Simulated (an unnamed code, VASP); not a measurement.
# Two plane-wave programs on W

The input POSCAR:

```
W
1.0
   -1.7370637500      1.4575362500      1.5973000000
    1.7370637500     -1.4575362500      1.5973000000
    1.7370637500      1.4575362500     -1.5973000000
W
1
Direct
    0.0000000000      0.0000000000      0.0000000000
```

INCAR.step1

```
SYSTEM = W
  ALGO = Normal
  EDIFF = 1E-4
  ENCUT = 520
  GGA = PE
  ISMEAR = 0
  LASPH = .TRUE.
  LCHARG = .FALSE.
  LREAL = .FALSE.
  LWAVE = .TRUE.
  NBANDS = 13
  NELM = 60
  PREC = Accurate
  SIGMA = 0.15
```

File INCAR.step2:

```
SYSTEM = W
  ALGO = Normal
  EDIFF = 1E-6
  ENCUT = 520
  ISIF = 2
  ISMEAR = 0
  ISTART = 1
  LASPH = .TRUE.
  LCHARG = .FALSE.
  LMIXTAU = .TRUE.
  LREAL = .FALSE.
  LWAVE = .FALSE.
  METAGGA = R2SCAN
  NBANDS = 13
  NELM = 60
  PREC = Accurate
  SIGMA = 0.15
```

KPOINTS

```
k-points
0
G
  20 20 20
  0 0 0
```

Input for the unnamed code:

```yaml
crystal:
  lattice:
    - [-1.73706375, 1.45753625, 1.5973]
    - [1.73706375, -1.45753625, 1.5973]
    - [1.73706375, 1.45753625, -1.5973]
  atoms:
    - { symbol: W, position: [0.0, 0.0, 0.0] }
basis:
  ecutwfc: 500
kpoints:
  mp_grid: { grid: [20, 20, 20] }
hamiltonian:
  xc: r2scan
scf:
  occupations: { method: gaussian, width: 0.15 }
output:
  forces: true
  stress: true
  eigenvalues: true
```

Change from the starting cell: strain +0.0875 x Voigt [1, -1, 0, 0, 0, 0], atoms carried along.

Alike in both runs: task single point; functional r2SCAN; k mesh 20 × 20 × 20; occupations gaussian, width 0.15 eV; no spin polarisation.

|  | VASP | unnamed code |
| --- | --- | --- |
| version | VASP 6.6.1 | unnamed code |
| potentials or method | VASP PAW PBE potentials, release 64 (W_sv) | scalar-relativistic, plane waves, PAW |
| plane-wave cutoff (eV) | 520 | 500 |
| valence electrons in the cell | 14 | 14 |

The unnamed code gave:

* gap on the k mesh at the Fermi level (eV): none
* pressure (GPa): -1.8
* traceless stress, the component that is largest in VASP (GPa): 25.13

Problem. Which values does VASP return?

Solution. gap on the k mesh at the Fermi level (eV): none; pressure (GPa): -0.7; traceless stress, the component that is largest in VASP (GPa): 25.08.

VASP's potentials were made for PBE, not for r2SCAN. A gap of «none» marks a metal or a gap that the smearing closes. With one functional, cell and mesh, what is left measures potentials, basis and numerics.

Spin-orbit coupling is off throughout.

How long it took:

- unnamed code: 16 s of wall time on 1 thread of an AMD EPYC 7R43 (Zen 3), started by `dft run input.yaml --threads 1 --pin off --max-ram 2560MiB --backend cpu --events-out ev --progress --plain --runs-dir out`.

Each run was timed once on a shared host, so it is rough. A run may also have computed things that aren't shown. The unnamed code was a development build.
